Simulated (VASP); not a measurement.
# PbSe (I4mm) in VASP: relaxation of cell and atoms with PBE

Aim: the relaxation of cell and atoms of PbSe with PBE.

Everything below comes from runs of VASP 6.6.1. Logs are shortened: lines on timing, memory, paths and dates and some standing lists are left out, and cuts for length are marked.

### 1 The cell of the first run

The structure is tetragonal, space group I4mm (No. 107). The conventional cell has a = 4.397 Å, b = 4.397 Å, c = 6.218 Å, α = 90.00°, β = 90.00°, γ = 90.00°. Within 4.1 Å of Pb (site symmetry 4mm) lie 6 Se at 3.10 to 3.12 Å. Within 4.1 Å of Se (site symmetry 4mm) lie 6 Pb at 3.10 to 3.12 Å.

### 2 Relaxation of cell and atoms, PBE

Input file INCAR:

```
PREC = Accurate
ENCUT = 500
EDIFF = 1E-7
ISMEAR = 0
SIGMA = 0.01
LREAL = F
LASPH = T
NELM = 120
ALGO = Normal
ISIF = 3
LWAVE = F
LCHARG = F
GGA = PE
IBRION = 2
NSW = 80
EDIFFG = -0.001
GGA_COMPAT = F
NELMIN = 4
```

Input file KPOINTS:

```
regular mesh
0
Gamma
  12 12 12
```

Input file POSCAR:

```
PbSe
1.0
   -2.1984369832      2.1984369832      3.1090826765
    2.1984369832     -2.1984369832      3.1090826765
    2.1984369832      2.1984369832     -3.1090826765
Pb Se
1 1
Direct
    0.1222157868      0.1222157868      0.0000000000
    0.6234356348      0.6234356348      0.0000000000
```

Potentials or basis: VASP PAW PBE potentials, release 64 (Pb_d, Se).

On the command line:

```console
$ cat potpaw_PBE.64/Pb_d/POTCAR potpaw_PBE.64/Se/POTCAR > POTCAR
$ mpirun -np 1 vasp_std > vasp.out
```

OUTCAR:

```text
PREC = Accurate
   ENCUT = 500
   EDIFF = 1E-7
   ISMEAR = 0
   LREAL = F
   LASPH = T
   NELM = 120
   ISIF = 3
   GGA = PE
   IBRION = 2
   NSW = 80
   EDIFFG = -0.001
   NELMIN = 4

 ion  position               nearest neighbor table
   1  0.122  0.122  0.000-   2 3.10   2 3.11   2 3.11   2 3.11   2 3.11   2 3.12
   2  0.623  0.623  0.000-   1 3.10   1 3.11   1 3.11   1 3.11   1 3.11   1 3.12

  LATTYP: Found a face centered cubic cell.
 ALAT       =     6.2181420742

  Lattice vectors:

 A1 = (   2.1984369832,  -2.1984369832,  -3.1090826765)
 A2 = (   2.1984369832,   2.1984369832,  -3.1090826765)
 A3 = (   4.3968739664,  -0.0000000000,   0.0000000000)

Analysis of symmetry for initial positions (statically):
=====================================================================
 Subroutine PRICEL returns:
 Original cell was already a primitive cell.

 Routine SETGRP: Setting up the symmetry group for a
 face centered cubic supercell.

 Subroutine GETGRP returns: Found  8 space group operations
 (whereof  8 operations were pure point group operations)
 out of a pool of 48 trial point group operations.

The static configuration has the point symmetry C_4v.

Analysis of symmetry for dynamics (positions and initial velocities):
=====================================================================
 Subroutine PRICEL returns:
 Original cell was already a primitive cell.

 Routine SETGRP: Setting up the symmetry group for a
 face centered cubic supercell.

 Subroutine GETGRP returns: Found  8 space group operations
 (whereof  8 operations were pure point group operations)
 out of a pool of 48 trial point group operations.

The dynamic configuration has the point symmetry C_4v.

 Subroutine INISYM returns: Found  8 space group operations
 (whereof  8 operations are pure point group operations),
 and found     1 'primitive' translations

----------------------------------------------------------------------------------------

                                     Primitive cell

  volume of cell :      60.1063

  direct lattice vectors                    reciprocal lattice vectors
    -2.198436983  2.198436983  3.109082676     0.000000000  0.227434311  0.160819139
     2.198436983 -2.198436983  3.109082676     0.227434311  0.000000000  0.160819139
     2.198436983  2.198436983 -3.109082676     0.227434311  0.227434311  0.000000000

  length of vectors
     4.396890427  4.396890427  4.396890427     0.278548310  0.278548310  0.321640687

  position of ions in fractional coordinates (direct lattice)
     0.122215787  0.122215787  0.000000000
     0.623435635  0.623435635  0.000000000

  ion indices of the primitive-cell ions
   primitive index   ion index
                 1           1
                 2           2

----------------------------------------------------------------------------------------

 KPOINTS: regular mesh

Automatic generation of k-mesh.
 Grid dimensions read from file:
 generate k-points for:   12   12   12

 Generating k-lattice:

  Cartesian coordinates                     Fractional coordinates (reciprocal lattice)
     0.000000000  0.018952859  0.013401595     0.083333333  0.000000000  0.000000000
     0.018952859  0.000000000  0.013401595     0.000000000  0.083333333  0.000000000
     0.018952859  0.018952859  0.000000000     0.000000000  0.000000000  0.083333333

  Length of vectors
     0.023212359  0.023212359  0.026803391

  Shift w.r.t. Gamma in fractional coordinates (k-lattice)
     0.000000000  0.000000000  0.000000000

 Subroutine IBZKPT returns following result:
 ===========================================

 Found    163 irreducible k-points:

 Following reciprocal coordinates:
            Coordinates               Weight
  0.000000  0.000000  0.000000      1.000000
  0.083333 -0.000000  0.000000      8.000000
  0.166667 -0.000000  0.000000      8.000000
  0.250000  0.000000  0.000000      8.000000
  0.333333  0.000000 -0.000000      8.000000
  0.416667  0.000000 -0.000000      8.000000
[... 16 lines left out ...]
 -0.333333 -0.083333  0.083333      8.000000
 -0.250000  0.083333 -0.000000     16.000000
 [... further k-points ...]
   k-points           NKPTS =    163   k-points in BZ     NKDIM =    163   number of bands    NBANDS=     14
   number of dos      NEDOS =    301   number of ions     NIONS =      2
   total plane-waves  NPLWV =  32768
   dimension x,y,z NGX =    32 NGY =   32 NGZ =   32
   dimension x,y,z NGXF=    64 NGYF=   64 NGZF=   64
   ions per type =               1   1
   NGX,Y,Z   is equivalent  to a cutoff of  12.10, 12.10, 12.10 a.u.
   NGXF,Y,Z  is equivalent  to a cutoff of  24.20, 24.20, 24.20 a.u.
 SYSTEM =  unknown system
   PREC   = accura    normal or accurate (medium, high low for compatibility)
   ISTART =      0    job   : 0-new  1-cont  2-samecut
   ICHARG =      2    charge: 1-file 2-atom 10-const
   ISPIN  =      1    spin polarized calculation?
   LNONCOLLINEAR =      F non collinear calculations
   LSORBIT =      F    spin-orbit coupling
   LASPH  =      T    aspherical Exc in radial PAW
   ENCUT  =  500.0 eV  36.75 Ry    6.06 a.u.   8.02  8.02  8.02*2*pi/ulx,y,z
   NELM   =    120;   NELMIN=  4; NELMDL= -5     # of ELM steps
   EDIFF  = 0.1E-06   stopping-criterion for ELM
   LREAL  =      F    real-space projection
   EDIFFG = -.1E-02   stopping-criterion for IOM
   NSW    =     80    number of steps for IOM
   IBRION =      2    ionic relax: 0-MD 1-quasi-New 2-CG
   NFREE  =      1    steps in history (QN), initial steepest desc. (CG)
   ISIF   =      3    stress and relaxation
   ISYM   =      2    0-nonsym 1-usesym 2-fastsym
   POTIM  = 0.5000    time-step for ionic-motion
   TEBEG  =    0.0;   TEEND  =   0.0 temperature during run
   PSTRESS=    0.0 pullay stress
   NELECT =      20.0000    total number of electrons
   NUPDOWN=      -1.0000    fix difference up-down
   EMIN   =  10.00;   EMAX   =-10.00  energy-range for DOS
   EFERMI =   0.00;   METHOD = LEGACY
   ISMEAR =     0;   SIGMA  =   0.01  broadening in eV -4-tet -1-fermi 0-gaus
   EFERMI_NEDOS =   21; number of points for ismear=-14 and -15
   IALGO  =     38    algorithm
   IMIX   =      4    mixing-type and parameters
     AMIX     =   0.40;   BMIX     =  1.00
     AMIX_MAG =   1.60;   BMIX_MAG =  1.00
  volume/ion in A,a.u.               =      30.05       202.81
  Fermi-wavevector in a.u.,A,eV,Ry     =   1.134431  2.143764 17.509794  1.286934
  Thomas-Fermi vector in A             =   2.271135
   LORBIT       =      0    0 simple, 1 ext, 2 COOP (PROOUT), +10 PAW based schemes
   GGA     = PE    functional components
   LHFCALC =     F    Hartree Fock is set to
   AEXX    =    0.0000 exact exchange contribution
   IVDW    =     0    specifies the selected vdW correction
   LEPSILON=     F    determine dielectric tensor
   LRPA    =     F    only Hartree local field effects (RPA)
 conjugate gradient relaxation of ions
 non-spin polarized calculation
 Gauss-broadening in eV      SIGMA  =   0.01
  energy-cutoff  :      500.00
  volume of cell :       60.11
 maximum number of plane-waves:      1546
   NGX = 17   NGY = 17   NGZ = 17

--------------------------------------- Ionic step        1  -------------------------------------------

 number of electron      19.9999997 magnetization

 Free energy of the ion-electron system (eV)
  ---------------------------------------------------
  ext. energy  EPLUGINS =         0.00000000
  ---------------------------------------------------
  free energy    TOTEN  =        -8.19804840 eV

  energy without entropy =       -8.19804840  energy(sigma->0) =       -8.19804840

------------------------ aborting loop because EDIFF is reached ----------------------------------------

  FORCE on cell =-STRESS in cart. coord.  units (eV):
  Direction    XX          YY          ZZ          XY          YZ          ZX
  --------------------------------------------------------------------------------------
  -------------------------------------------------------------------------------------
  Total       -0.0069261     -0.0069261     -0.0065677      0.0000000      0.0000000     -0.0000000
  in kB       -0.1846203     -0.1846203     -0.1750662      0.0000000      0.0000000     -0.0000000
  external PRESSURE =      -0.1814356 kB  Pullay stress =       0.0000000 kB
[... 89 lines left out ...]
  FREE ENERGIE OF THE ION-ELECTRON SYSTEM (eV)
  ---------------------------------------------------
  free  energy   TOTEN  =        -8.1980496506 eV

  energy  without entropy=       -8.1980496506  energy(sigma->0) =       -8.19804965

[... ionic steps 4 to 9 ...]

--------------------------------------- Ionic step       10  -------------------------------------------

 number of electron      19.9999997 magnetization

------------------------ aborting loop because EDIFF is reached ----------------------------------------
[... 67 lines left out ...]
--------------------------------------- Ionic step       12  -------------------------------------------

 number of electron      19.9999997 magnetization

 Free energy of the ion-electron system (eV)
  ---------------------------------------------------
  ext. energy  EPLUGINS =         0.00000000
  ---------------------------------------------------
  free energy    TOTEN  =        -8.19805152 eV

  energy without entropy =       -8.19805152  energy(sigma->0) =       -8.19805152

 E-fermi :   4.5979     XC(G=0):  -9.3156

 val. band max:        4.4698527399   @ k =   0.5000   0.0000   0.0000
 cond. band min:       4.9073647232   @ k =   0.5000   0.0000   0.0000
 fundamental gap:      0.4375119833
 Fermi energy:         4.5978829635

 k-point     1 :       0.0000    0.0000    0.0000
  band No.  band energies     occupation
      1     -12.2644      2.00000
      2     -12.2644      2.00000
      3     -12.2644      2.00000
      4     -12.2582      2.00000
      5     -12.2582      2.00000
      6      -8.7052      2.00000
      7      -1.8731      2.00000
      8       2.8338      2.00000
      9       2.8338      2.00000
     10       2.8341      2.00000
     11       9.1091      0.00000
     12       9.1097      0.00000
     13       9.1097      0.00000
     14      11.1191      0.00000
[... 377 lines left out ...]
      1     -12.2723      2.00000
      2     -12.2643      2.00000
      3     -12.2641      2.00000
      4     -12.2536      2.00000
      5     -12.2482      2.00000
      6      -8.3376      2.00000
      7      -2.8062      2.00000
      8       2.6629      2.00000
      9       2.7597      2.00000
     10       3.7612      2.00000
     11       6.4023      0.00000
     12       7.9262      0.00000
     13       8.1618      0.00000
     14      10.6109      0.00000

 [... further k-points ...]

------------------------ aborting loop because EDIFF is reached ----------------------------------------

  FORCE on cell =-STRESS in cart. coord.  units (eV):
  Direction    XX          YY          ZZ          XY          YZ          ZX
  --------------------------------------------------------------------------------------
  -------------------------------------------------------------------------------------
  Total       -0.0000283     -0.0000283     -0.0004631      0.0000000      0.0000000     -0.0000000
  in kB       -0.0007550     -0.0007550     -0.0123487      0.0000000      0.0000000     -0.0000000
  external PRESSURE =      -0.0046196 kB  Pullay stress =       0.0000000 kB
[... 17 lines left out ...]
  FREE ENERGIE OF THE ION-ELECTRON SYSTEM (eV)
  ---------------------------------------------------
  free  energy   TOTEN  =        -8.1980515178 eV

  energy  without entropy=       -8.1980515178  energy(sigma->0) =       -8.19805152

 reached required accuracy - stopping structural energy minimisation
```

Run time: 8.9 min. Hardware: 1 thread of Oxide Virtual Turin-like, shared host; peak memory 0.26 GiB.

Results:

```yaml
Free_energy: -8.1981 eV
Relaxed_volume: 30.04 Å³/atom
Relaxed_cell: a = 4.396 Å, b = 4.396 Å, c = 4.396 Å, α = 120.00°, β = 120.00°, γ = 90.00°
Space_group_after_relaxing_to_0.1_Å: Fm-3m (No. 225)
Energy_gained_by_relaxing: 0.0 meV/atom
Ionic_steps: 12
Pressure_after_relaxing: 0.0 GPa
Band_gap_on_the_k_mesh: 0.44 eV
```

Final structure:
```cif
data_structure
_symmetry_space_group_name_H-M 'P 1'
_symmetry_Int_Tables_number 1
_cell_length_a 4.3964
_cell_length_b 4.3964
_cell_length_c 4.3964
_cell_angle_alpha 120.001
_cell_angle_beta 120.001
_cell_angle_gamma 89.998
_cell_volume 60.09
loop_
_atom_site_label
_atom_site_type_symbol
_atom_site_fract_x
_atom_site_fract_y
_atom_site_fract_z
_atom_site_occupancy
Pb1 Pb 0.12233 0.12233 0.00000 1
Se1 Se 0.62332 0.62332 0.00000 1
```

Levels at points of the mesh, in eV from the valence-band top:
```
           k point  band 7  band 8  band 9  band 10  band 11  band 12  band 13  band 14
(0.00, 0.00, 0.00)   -6.34   -1.64   -1.64    -1.64     4.64     4.64     4.64     6.65
(0.50, 0.00, 0.00)   -8.52   -1.26   -1.26     0.00     0.44     1.83     1.83     8.53
(0.50, 0.50, 0.00)   -7.28   -4.57   -2.91    -2.91     3.92     5.47     5.47     5.88
(0.50, 0.50, 0.50)   -7.28   -4.57   -2.91    -2.91     3.92     5.47     5.47     5.88
```

Caveat: spin-orbit coupling is left out, which moves the levels of the heavy elements. A k mesh can miss the band edges.
